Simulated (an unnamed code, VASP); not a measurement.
CsO2: VASP beside the unnamed code

Contents of INCAR:

```
SYSTEM = CsO2
ALGO = Normal
EDIFF = 1E-6
ENCUT = 1340
GGA_COMPAT = .False.
ISIF = 2
ISMEAR = -1
LASPH = .True.
LCHARG = .False.
LREAL = .False.
LWAVE = .False.
NBANDS = 18
NELM = 120
PREC = Accurate
SIGMA = 0.15
```

Contents of KPOINTS:

```
k-points
0
Gamma
  8 8 8
  0 0 0
```

POSCAR

```
CsO2
1.0
   -2.2385000000      2.2385000000      3.6750000000
    2.2385000000     -2.2385000000      3.6750000000
    2.2385000000      2.2385000000     -3.6750000000
Cs O
1 2
Direct
    0.0000000000      0.0000000000      0.0000000000
    0.4189000000      0.4189000000      0.0000000000
    0.5811000000      0.5811000000      0.0000000000
```

Input for the unnamed code:

```yaml
crystal:
  lattice:
    - [-2.2385, 2.2385, 3.675]
    - [2.2385, -2.2385, 3.675]
    - [2.2385, 2.2385, -3.675]
  atoms:
    - { symbol: Cs, position: [0.0, 0.0, 0.0] }
    - { symbol: O, position: [0.4189, 0.4189, 0.0] }
    - { symbol: O, position: [0.5811, 0.5811, 0.0] }
basis:
  ecutwfc: 435.3821799358
kpoints:
  mp_grid: { grid: [8, 8, 8], shift: [0.0, 0.0, 0.0] }
hamiltonian:
  xc: lda
  pseudopotentials: { kind: paw }
scf:
  occupations: { method: fermi_dirac, width: 0.15 }
output:
  forces: true
  eigenvalues: true
```

Alike in both runs: task single point; functional LDA; k mesh 8 × 8 × 8; occupations fermi-dirac, width 0.15 eV; no spin polarisation.

|  | VASP | unnamed code |
| --- | --- | --- |
| version | VASP 6.6.1 | unnamed code |
| potentials or method | VASP PAW LDA potentials, release 64 (Cs_sv, O_h) | plane waves, PAW |
| plane-wave cutoff (eV) | 1340 | 435 |
| valence electrons in the cell | 21 | 21 |

```tsv
	VASP	unnamed code	unnamed code less VASP
gap on the k mesh at the Fermi level (eV)	none	none	-
rms of the force components (eV/Å)	3.972	3.707	-0.2651
```

LDA's correlation is that of Perdew and Zunger in VASP and of Perdew and Wang (1992) in the unnamed code. Atom by atom the forces differ by 0.265 eV/Å (rms over components). A gap of «none» marks a metal or a gap that the smearing closes.

Spin-orbit coupling is off throughout.

How long it took:

|  | VASP | unnamed code |
| --- | --- | --- |
| wall time | not given | 2.4 s |
| run on | 1 core | 1 thread |
| processor | Intel Xeon 6975P-C (Granite Rapids) | not recorded |
| launch command | `mpirun -np 1 vasp_std > vasp.out` | `dft run input.yaml --threads 1 --pin off --max-ram 3072MiB --backend cpu --events-out ev --progress --plain --runs-dir out` |

Each run was timed once on a host shared with other jobs, which can slow it. A run may also have computed things that aren't shown. The unnamed code was a development build. These times show the scale of the cost.
